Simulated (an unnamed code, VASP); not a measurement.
C in VASP and in the unnamed code

```
C
1.0
     2.45591    0.00000    0.00000
    -1.22796    2.12688    0.00000
     0.00000    0.00000    7.01063
C
4
Direct
  0.00000 0.00000 0.25000
  0.00000 0.00000 0.75000
  0.33333 0.66667 0.25000
  0.66667 0.33333 0.75000
```

Alike in both runs: task single point; functional r2SCAN; k mesh 15 × 15 × 5; occupations methfessel-paxton of order 1, width 0.2 eV; no spin polarisation.

```csv
,VASP,unnamed code
version,VASP 6.6.1,unnamed code
potentials or method,"VASP PAW PBE potentials, release 64 (C)","plane waves (500 eV) with PAW, scalar-relativistic"
plane-wave cutoff (eV),520,500
valence electrons in the cell,16,16
```

```csv
,VASP,unnamed code,unnamed code less VASP
pressure (GPa),0.7,0.0,-0.65
"traceless stress, the component that is largest in VASP (GPa)",-0.69,0.07,+0.756
```

VASP's potentials were made for PBE, not for r2SCAN.

Run times:

- unnamed code: 3.1 s of wall time on 2 threads of an Intel Xeon Platinum 8375C (Ice Lake), started by `dft run input.yaml --threads 2 --pin off --max-ram 5120MiB --backend cpu --events-out ev --progress --plain --runs-dir out`.

Each run was timed once on a shared host, so it is rough. A run may also have computed things that aren't shown. The unnamed code was a development build. These times show the scale of the cost.
